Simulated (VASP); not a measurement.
# Se (P3_221) in VASP: a series of runs

Se is run at these levels: PBE; tasks: electric field gradients, single point.

Everything below comes from runs of VASP 6.6.1. Logs are shortened: lines on timing, memory, paths and dates and some standing lists are left out, and cuts for length are marked.

### 1 The cell of the first run

The structure is trigonal, space group P3_221 (No. 154). The conventional cell has a = 4.355 Å, b = 4.355 Å, c = 4.949 Å, α = 90.00°, β = 90.00°, γ = 120.00°. Within 3.1 Å of Se (site symmetry 2) lie 2 Se at 2.32 Å.

### 2 Electric field gradients, PBE

File INCAR:

```
SYSTEM = Se
PREC = Accurate
ENCUT = 520
EDIFF = 1E-8
ISMEAR = -1
SIGMA = 0.03
LREAL = .FALSE.
LASPH = .TRUE.
NELM = 100
ALGO = Normal
ISIF = 2
LWAVE = .FALSE.
LCHARG = .FALSE.
GGA = PE
LEFG = .TRUE.
NBANDS = 16
```

File KPOINTS:

```
regular mesh
0
G
  8 8 6
  0 0 0
```

File POSCAR:

```
Se
1.0
    4.3551696776      0.0000000000      0.0000000000
   -2.1775848388      3.7716875786      0.0000000000
    0.0000000000      0.0000000000      4.9494500000
Se
3
Direct
    0.2170000000      0.0000000000      0.1666666667
    0.0000000000      0.2170000000      0.8333333333
    0.7830000000      0.7830000000      0.5000000000
```

Potentials or basis: VASP PAW PBE potentials, release 64 (Se).

The run is started by

```
> cat potpaw_PBE.64/Se/POTCAR > POTCAR
> mpirun -np 1 vasp_std > vasp.out
```

OUTCAR:

```text
SYSTEM = Se
   PREC = Accurate
   ENCUT = 520
   EDIFF = 1E-8
   ISMEAR = -1
   LREAL = .FALSE.
   LASPH = .TRUE.
   NELM = 100
   ISIF = 2
   GGA = PE

 ion  position               nearest neighbor table
   1  0.217  0.000  0.167-   3 2.32   2 2.32
   2  0.000  0.217  0.833-   3 2.32   1 2.32
   3  0.783  0.783  0.500-   1 2.32   2 2.32

  LATTYP: Found a hexagonal cell.
 ALAT       =     4.3551696776
 C/A-ratio  =     1.1364539998

  Lattice vectors:

 A1 = (   4.3551696776,   0.0000000000,   0.0000000000)
 A2 = (  -2.1775848388,   3.7716875786,   0.0000000000)
 A3 = (   0.0000000000,   0.0000000000,   4.9494500000)

Analysis of symmetry for initial positions (statically):
=====================================================================
 Subroutine PRICEL returns:
 Original cell was already a primitive cell.

 Routine SETGRP: Setting up the symmetry group for a
 hexagonal supercell.

 Subroutine GETGRP returns: Found  6 space group operations
 (whereof  2 operations were pure point group operations)
 out of a pool of 24 trial point group operations.

The static configuration has the point symmetry C_2 .
 The point group associated with its full space group is D_3 .

Analysis of symmetry for dynamics (positions and initial velocities):
=====================================================================
 Subroutine PRICEL returns:
 Original cell was already a primitive cell.

 Routine SETGRP: Setting up the symmetry group for a
 hexagonal supercell.

 Subroutine GETGRP returns: Found  6 space group operations
 (whereof  2 operations were pure point group operations)
 out of a pool of 24 trial point group operations.

The dynamic configuration has the point symmetry C_2 .
 The point group associated with its full space group is D_3 .

 Subroutine INISYM returns: Found  6 space group operations
 (whereof  2 operations are pure point group operations),
 and found     1 'primitive' translations

----------------------------------------------------------------------------------------

                                     Primitive cell

  volume of cell :      81.3013

  direct lattice vectors                    reciprocal lattice vectors
     4.355169678  0.000000000  0.000000000     0.229612179  0.132566653  0.000000000
    -2.177584839  3.771687579  0.000000000     0.000000000  0.265133307  0.000000000
     0.000000000  0.000000000  4.949450000     0.000000000  0.000000000  0.202042651

  length of vectors
     4.355169678  4.355169678  4.949450000     0.265133307  0.265133307  0.202042651

  position of ions in fractional coordinates (direct lattice)
     0.217000000  0.000000000  0.166666667
     0.000000000  0.217000000  0.833333333
     0.783000000  0.783000000  0.500000000

  ion indices of the primitive-cell ions
   primitive index   ion index
                 1           1
                 2           2
                 3           3

----------------------------------------------------------------------------------------

 KPOINTS: regular mesh

Automatic generation of k-mesh.
 Grid dimensions read from file:
 generate k-points for:    8    8    6

 Generating k-lattice:

  Cartesian coordinates                     Fractional coordinates (reciprocal lattice)
     0.028701522  0.016570832  0.000000000     0.125000000  0.000000000  0.000000000
     0.000000000  0.033141663  0.000000000     0.000000000  0.125000000  0.000000000
     0.000000000  0.000000000  0.033673775     0.000000000  0.000000000  0.166666667

  Length of vectors
     0.033141663  0.033141663  0.033673775

  Shift w.r.t. Gamma in fractional coordinates (k-lattice)
     0.000000000  0.000000000  0.000000000

 Subroutine IBZKPT returns following result:
 ===========================================

 Found     50 irreducible k-points:

 Following reciprocal coordinates:
            Coordinates               Weight
  0.000000  0.000000  0.000000      1.000000
  0.125000 -0.000000  0.000000      6.000000
  0.250000 -0.000000  0.000000      6.000000
  0.375000  0.000000  0.000000      6.000000
  0.500000 -0.000000  0.000000      3.000000
  0.125000  0.125000  0.000000      6.000000
[... 16 lines left out ...]
 -0.125000  0.500000  0.166667     12.000000
  0.250000  0.250000  0.166667     12.000000
 [... further k-points ...]
   k-points           NKPTS =     50   k-points in BZ     NKDIM =     50   number of bands    NBANDS=     16
   number of dos      NEDOS =    301   number of ions     NIONS =      3
   total plane-waves  NPLWV =  40960
   dimension x,y,z NGX =    32 NGY =   32 NGZ =   40
   dimension x,y,z NGXF=    64 NGYF=   64 NGZF=   80
   ions per type =               3
   NGX,Y,Z   is equivalent  to a cutoff of  12.22, 12.22, 13.44 a.u.
   NGXF,Y,Z  is equivalent  to a cutoff of  24.43, 24.43, 26.87 a.u.
 SYSTEM =  Se
   PREC   = accura    normal or accurate (medium, high low for compatibility)
   ISTART =      0    job   : 0-new  1-cont  2-samecut
   ICHARG =      2    charge: 1-file 2-atom 10-const
   ISPIN  =      1    spin polarized calculation?
   LNONCOLLINEAR =      F non collinear calculations
   LSORBIT =      F    spin-orbit coupling
   LASPH  =      T    aspherical Exc in radial PAW
   ENCUT  =  520.0 eV  38.22 Ry    6.18 a.u.   8.10  8.10  9.20*2*pi/ulx,y,z
   NELM   =    100;   NELMIN=  2; NELMDL= -5     # of ELM steps
   EDIFF  = 0.1E-07   stopping-criterion for ELM
   LREAL  =      F    real-space projection
   EDIFFG = 0.1E-06   stopping-criterion for IOM
   NSW    =      0    number of steps for IOM
   IBRION =     -1    ionic relax: 0-MD 1-quasi-New 2-CG
   NFREE  =      0    steps in history (QN), initial steepest desc. (CG)
   ISIF   =      2    stress and relaxation
   ISYM   =      2    0-nonsym 1-usesym 2-fastsym
   POTIM  = 0.5000    time-step for ionic-motion
   TEBEG  =    0.0;   TEEND  =   0.0 temperature during run
   PSTRESS=    0.0 pullay stress
   NELECT =      18.0000    total number of electrons
   NUPDOWN=      -1.0000    fix difference up-down
   EMIN   =  10.00;   EMAX   =-10.00  energy-range for DOS
   EFERMI =   0.00;   METHOD = LEGACY
   ISMEAR =    -1;   SIGMA  =   0.03  broadening in eV -4-tet -1-fermi 0-gaus
   EFERMI_NEDOS =   21; number of points for ismear=-14 and -15
   IALGO  =     38    algorithm
   IMIX   =      4    mixing-type and parameters
     AMIX     =   0.40;   BMIX     =  1.00
     AMIX_MAG =   1.60;   BMIX_MAG =  1.00
  volume/ion in A,a.u.               =      27.10       182.88
  Fermi-wavevector in a.u.,A,eV,Ry     =   0.990375  1.871538 13.345180  0.980843
  Thomas-Fermi vector in A             =   2.122041
   LORBIT       =      0    0 simple, 1 ext, 2 COOP (PROOUT), +10 PAW based schemes
   GGA     = PE    functional components
   LHFCALC =     F    Hartree Fock is set to
   AEXX    =    0.0000 exact exchange contribution
   IVDW    =     0    specifies the selected vdW correction
   LEPSILON=     F    determine dielectric tensor
   LRPA    =     F    only Hartree local field effects (RPA)
 non-spin polarized calculation
  energy-cutoff  :      520.00
  volume of cell :       81.30
 maximum number of plane-waves:      2202
   NGX = 17   NGY = 17   NGZ = 19

 number of electron      17.9999997 magnetization

 Free energy of the ion-electron system (eV)
  ---------------------------------------------------
  ext. energy  EPLUGINS =         0.00000000
  ---------------------------------------------------
  free energy    TOTEN  =       -10.37085669 eV

  energy without entropy =      -10.37085669  energy(sigma->0) =      -10.37085669

 E-fermi :   3.3108     XC(G=0):  -8.8321

 val. band max:        2.7682130203   @ k =   0.5000  -0.0000   0.5000
 cond. band min:       3.8664732173   @ k =   0.3750   0.2500   0.5000
 fundamental gap:      1.0982601971
 Fermi energy:         3.3108238495

 k-point     1 :       0.0000    0.0000    0.0000
  band No.  band energies     occupation
      1     -13.3915      2.00000
      2      -9.0795      2.00000
      3      -9.0795      2.00000
      4      -1.2333      2.00000
      5      -1.2333      2.00000
      6      -1.0293      2.00000
[... 8 lines left out ...]
     15       9.1489      0.00000
     16      11.1152      0.00000
[... 419 lines left out ...]
 k-point    24 :       0.2500    0.2500    0.1667
  band No.  band energies     occupation
      1     -12.8361      2.00000
      2     -10.1880      2.00000
      3      -8.4381      2.00000
      4      -2.6301      2.00000
      5      -2.3672      2.00000
      6      -0.6365      2.00000
[... 8 lines left out ...]
     15      11.4503      0.00000
     16      12.3404      0.00000

 [... further k-points ...]
[... 5 lines left out ...]
  --------------------------------------------------------------------------------------
  -------------------------------------------------------------------------------------
  Total        2.4097684      2.4097684      3.8658340     -0.0000000      0.0000000      0.0000000
  in kB       47.4884677     47.4884677     76.1826459     -0.0000000      0.0000000      0.0000000
  external PRESSURE =      57.0531938 kB  Pullay stress =       0.0000000 kB

 VOLUME and BASIS-vectors are now :
 -----------------------------------------------------------------------------
  energy-cutoff  :      520.00
  volume of cell :       81.30
      direct lattice vectors                 reciprocal lattice vectors
     4.355169678  0.000000000  0.000000000     0.229612179  0.132566653  0.000000000
    -2.177584839  3.771687579  0.000000000     0.000000000  0.265133307  0.000000000
     0.000000000  0.000000000  4.949450000     0.000000000  0.000000000  0.202042651

 POSITION                                       TOTAL-FORCE (eV/Angst)
 -----------------------------------------------------------------------------------
      0.94507      0.00000      0.82491         1.187755     -0.000000      0.000000
     -0.47254      0.81846      4.12454        -0.593878      1.028626     -0.000000
      1.70505      2.95323      2.47472        -0.593878     -1.028626     -0.000000
 -----------------------------------------------------------------------------------
    total drift:                                0.000001      0.000001     -0.000000

  FREE ENERGIE OF THE ION-ELECTRON SYSTEM (eV)
  ---------------------------------------------------
  free  energy   TOTEN  =       -10.3708566932 eV

  energy  without entropy=      -10.3708566929  energy(sigma->0) =      -10.37085669

 Electric field gradients (V/A^2)
---------------------------------------------------------------------
 ion       V_xx      V_yy      V_zz      V_xy      V_xz      V_yz
---------------------------------------------------------------------
   1     151.060  -347.446   196.386    -0.000     0.000  -316.960
   2    -222.820    26.433   196.386  -215.860   274.496   158.480
   3    -222.819    26.433   196.386   215.859  -274.496   158.480
---------------------------------------------------------------------

 Electric field gradients after diagonalization (V/A^2)
 (convention: |V_zz| > |V_xx| > |V_yy|)
----------------------------------------------------------------------
 ion       V_xx      V_yy      V_zz     asymmetry (V_yy - V_xx)/ V_zz
----------------------------------------------------------------------
   1     342.085   151.060  -493.145       0.387
   2     342.085   151.060  -493.145       0.387
   3     342.085   151.060  -493.145       0.387
----------------------------------------------------------------------

           NMR quadrupolar parameters

 Cq : quadrupolar parameter    Cq=e*Q*V_zz/h
 eta: asymmetry parameters     (V_yy - V_xx)/ V_zz
 Q  : nuclear electric quadrupole moment in mb (millibarn)
----------------------------------------------------------------------
 ion       Cq(MHz)       eta       Q (mb)
----------------------------------------------------------------------
   1      -1.192       0.387       1.000
   2      -1.192       0.387       1.000
   3      -1.192       0.387       1.000
----------------------------------------------------------------------
```

Run time: 52 s. Hardware: 1 thread of Intel Xeon Platinum 8259CL at 2.50GHz (Skylake/Cascade Lake), shared host; peak memory 0.21 GiB.

What came out:

- Free energy: -10.3709 eV
- Pressure: 5.7 GPa
- Largest force: 1.188 eV/Å
- Band gap on the k mesh: 1.10 eV (least direct gap 1.17 eV)
- Largest electric field gradient by atom: Se -493.1 V/Å²

Forces on the atoms (eV/Å):
```
Se   1.188  0.000  0.000
Se  -0.594  1.029  0.000
Se  -0.594 -1.029  0.000
```

Levels at points of the mesh, in eV from the valence-band top:
| k point | band 5 | band 6 | band 7 | band 8 | band 9 | band 10 | band 11 | band 12 | band 13 | band 14 |
| --- | --- | --- | --- | --- | --- | --- | --- | --- | --- | --- |
| (0.00, 0.00, 0.00) | -4.00 | -3.80 | -2.20 | -2.20 | -0.42 | 2.05 | 2.05 | 2.44 | 6.01 | 6.38 |
| (0.50, 0.00, 0.00) | -4.85 | -3.47 | -2.97 | -1.97 | -1.07 | 2.07 | 2.60 | 4.32 | 5.38 | 7.59 |
| (0.00, 0.00, 0.50) | -3.50 | -3.50 | -1.58 | -1.58 | -1.23 | 1.27 | 1.42 | 1.42 | 6.11 | 7.38 |
| (0.50, 0.00, 0.50) | -4.60 | -4.36 | -1.87 | -1.44 | 0.00 | 1.54 | 2.81 | 3.16 | 6.21 | 7.86 |

Electric field gradients, principal values (V/Å²):
| atom | least | middle | greatest (by size) |
| --- | --- | --- | --- |
| 1 Se | 151.060 | 342.085 | -493.145 |
| 2 Se | 151.060 | 342.085 | -493.145 |
| 3 Se | 151.060 | 342.085 | -493.145 |

Caveat: the cell stands under pressure; without QUAD_EFG the Cq values of the log hold for a quadrupole moment of 1 mb, not for the nuclei; forces of over 1 eV/Å act on the atoms, so gaps and moduli don't describe the material at rest. As with any semilocal functional, this PBE gap is likely too small.

(Part 1 of 2 ends here.)
